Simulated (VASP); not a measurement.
# I (Pm-3m) in VASP: a series of runs, part 2 of 2

VASP 6.6.1.

### 5 Single point, PBE

Input file INCAR:

```
SYSTEM = I
PREC = Accurate
ENCUT = 520
EDIFF = 1E-6
ISMEAR = -1
SIGMA = 0.05
LREAL = .False.
LASPH = .True.
NELM = 60
ALGO = Normal
ISIF = 2
LWAVE = .False.
LCHARG = .True.
GGA = PE
LELF = .True.
LVHAR = .True.
NBANDS = 10
```

Input file KPOINTS:

```
Automatic mesh
0
Gamma
  18 18 18
  0 0 0
```

Input file POSCAR:

```
I
1.0
    3.4643880515      0.0000000000      0.0000000000
    0.0000000000      3.4643880515      0.0000000000
    0.0000000000      0.0000000000      3.4643880515
I
1
Direct
    0.0000000000      0.0000000000      0.0000000000
```

Potentials or basis: VASP PAW PBE potentials, release 64 (I).

Command:

```bash
$ cat potpaw_PBE.64/I/POTCAR > POTCAR
$ mpirun -np 1 vasp_std > vasp.out
```

OUTCAR:

```text
SYSTEM = I
   PREC = Accurate
   ENCUT = 520
   EDIFF = 1E-6
   ISMEAR = -1
   LREAL = .False.
   LASPH = .True.
   NELM = 60
   ISIF = 2
   GGA = PE

 ion  position               nearest neighbor table
   1  0.000  0.000  0.000-

  LATTYP: Found a simple cubic cell.
 ALAT       =     3.4643880515

  Lattice vectors:

 A1 = (   3.4643880515,   0.0000000000,   0.0000000000)
 A2 = (   0.0000000000,   3.4643880515,   0.0000000000)
 A3 = (   0.0000000000,   0.0000000000,   3.4643880515)

Analysis of symmetry for initial positions (statically):
=====================================================================
 Subroutine PRICEL returns:
 Original cell was already a primitive cell.

 Routine SETGRP: Setting up the symmetry group for a
 simple cubic supercell.

 Subroutine GETGRP returns: Found 48 space group operations
 (whereof 48 operations were pure point group operations)
 out of a pool of 48 trial point group operations.

The static configuration has the point symmetry O_h .

Analysis of symmetry for dynamics (positions and initial velocities):
=====================================================================
[... 157 lines left out ...]

 val. band max:        3.1953757830   @ k =   0.1111   0.1111   0.0000
 cond. band min:       3.2073031266   @ k =   0.1667   0.0000   0.0000
 fundamental gap:      0.0119273436
 Fermi energy:         3.1982126781

 k-point     1 :       0.0000    0.0000    0.0000
  band No.  band energies     occupation
      1     -10.2423      2.00000
      2       3.0598      1.88189
      3       3.0598      1.88189
      4       3.0598      1.88189
      5       8.6545      0.00000
      6       9.8035      0.00000
      7       9.8035      0.00000
      8      18.9305      0.00000
      9      18.9305      0.00000
     10      18.9306      0.00000
[... 287 lines left out ...]
 k-point    24 :       0.3333    0.1111    0.0000
  band No.  band energies     occupation
      1      -9.5844      2.00000
      2      -0.4148      2.00000
      3       2.7986      1.99932
      4       3.5957      0.00071
      5      10.4117      0.00000
      6      11.2719      0.00000
      7      12.5944      0.00000
      8      14.5407      0.00000
      9      14.8626      0.00000
     10      17.2791      0.00000

 [... further k-points ...]
[... 5 lines left out ...]
  --------------------------------------------------------------------------------------
  -------------------------------------------------------------------------------------
  Total       -0.0153275     -0.0153275     -0.0153275     -0.0000000      0.0000000      0.0000000
  in kB       -0.5906125     -0.5906125     -0.5906125     -0.0000000      0.0000000      0.0000000
  external PRESSURE =      -0.5906125 kB  Pullay stress =       0.0000000 kB

 VOLUME and BASIS-vectors are now :
 -----------------------------------------------------------------------------
  energy-cutoff  :      520.00
  volume of cell :       41.58
      direct lattice vectors                 reciprocal lattice vectors
     3.464388051  0.000000000  0.000000000     0.288651267  0.000000000  0.000000000
     0.000000000  3.464388051  0.000000000     0.000000000  0.288651267  0.000000000
     0.000000000  0.000000000  3.464388051     0.000000000  0.000000000  0.288651267

 POSITION                                       TOTAL-FORCE (eV/Angst)
 -----------------------------------------------------------------------------------
      0.00000      0.00000      0.00000         0.000000      0.000000      0.000000
 -----------------------------------------------------------------------------------
    total drift:                                0.000000      0.000000      0.000000

  FREE ENERGIE OF THE ION-ELECTRON SYSTEM (eV)
  ---------------------------------------------------
  free  energy   TOTEN  =        -1.2046828561 eV

  energy  without entropy=       -1.1944871667  energy(sigma->0) =       -1.19958501
```

OSZICAR:

```text
N       E                     dE             d eps       ncg     rms          rms(c)
DAV:   1     0.208862814988E+02    0.20886E+02   -0.23820E+03  4400   0.487E+02
DAV:   2    -0.246940796484E+00   -0.21133E+02   -0.20373E+02  5540   0.827E+01
DAV:   3    -0.119345593176E+01   -0.94652E+00   -0.93356E+00  5500   0.178E+01
DAV:   4    -0.120177439540E+01   -0.83185E-02   -0.83158E-02  5512   0.204E+00
DAV:   5    -0.120189147338E+01   -0.11708E-03   -0.11708E-03  5512   0.225E-01    0.425E+00
DAV:   6    -0.120330794796E+01   -0.14165E-02   -0.10583E-03  5140   0.179E-01    0.259E+00
DAV:   7    -0.120465377526E+01   -0.13458E-02   -0.22257E-03  4738   0.265E-01    0.763E-02
DAV:   8    -0.120467615829E+01   -0.22383E-04   -0.81729E-05  5230   0.470E-02    0.230E-02
DAV:   9    -0.120468255920E+01   -0.64009E-05   -0.71952E-06  4968   0.147E-02    0.725E-03
DAV:  10    -0.120468285606E+01   -0.29686E-06   -0.12806E-06  4986   0.500E-03
   1 F= -.12046829E+01 E0= -.11995850E+01  d E =-.101957E-01
```

stdout:

```text
POSCAR found type information on POSCAR I
 POSCAR found :  1 types and       1 ions
 scaLAPACK will be used
 LDA part: xc-table for (Slater+PW92), standard interpolation
 POSCAR, INCAR and KPOINTS ok, starting setup
 FFT: planning ... GRIDC
 FFT: planning ... GRID_SOFT
 FFT: planning ... GRID
 WAVECAR not read
 entering main loop
```

Wall time 30 s (1 thread of Intel Xeon 6975P-C (Granite Rapids), shared host); peak memory 0.21 GiB.

What came out:

| Quantity | Value |
| --- | --- |
| Free energy | -1.2047 eV |
| Pressure | -0.1 GPa |

Caveat: spin-orbit coupling is left out, which moves the levels of the heavy elements; an odd number of electrons without spin polarisation forces a metal; a magnetic or distorted state may lie lower.

### 6 Overview

```csv
k mesh,gap on the mesh (eV),pressure (GPa)
4 × 4 × 4,none,-1.0
6 × 6 × 6,none,-0.4
10 × 10 × 10,none,0.0
18 × 18 × 18,none,-0.1
```

Alike in all rows: task single point; level PBE; potentials or basis VASP PAW PBE potentials, release 64 (I); no spin polarisation; cell as given; cutoff (eV) 520; smearing fermi-dirac 0.05 eV.

Caveats: some runs use coarse meshes; spin-orbit coupling is left out, which moves the levels of the heavy elements; an odd number of electrons without spin polarisation forces a metal; a magnetic or distorted state may lie lower.

Absolute energies hang on the potentials; compare differences alone.
